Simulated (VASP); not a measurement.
A run of VASP 6.6.1:

Contents of INCAR:

```
SYSTEM = Ti2O
PREC = Accurate
ENCUT = 520
EDIFF = 1E-6
ISMEAR = 0
SIGMA = 0.1
LREAL = .False.
LASPH = .True.
NELM = 60
ALGO = Normal
ISIF = 2
LWAVE = .False.
LCHARG = .False.
GGA = PS
NBANDS = 22
```

File KPOINTS:

```
Automatic mesh
0
Gamma
  24 24 12
  0 0 0
```

Contents of POSCAR:

```
Ti2O
1.0
    2.9193980238      0.0000000000      0.0000000000
   -1.4596990119      2.5282728524      0.0000000000
    0.0000000000      0.0000000000      4.7130000000
Ti O
2 1
Direct
    0.6666666667      0.3333333333      0.2787400000
    0.3333333333      0.6666666667      0.7212600000
    0.0000000000      0.0000000000      0.0000000000
```

Potentials or basis: VASP PAW PBE potentials, release 64 (Ti_sv, O).

Command:

```sh
$ cat potpaw_PBE.64/Ti_sv/POTCAR potpaw_PBE.64/O/POTCAR > POTCAR
$ mpirun -np 1 vasp_std > vasp.out
```

Hardware: 1 thread of Intel(R) Xeon(R) 6975P-C (Granite Rapids), with other jobs on the host.

**Question.** How long does it take, and how much memory?

**Answer.** Run time: 3 min on 1 thread of Intel(R) Xeon(R) 6975P-C (Granite Rapids) (shared host), peak memory 0.52 GiB. Counts: scf iterations 14, k points 667.
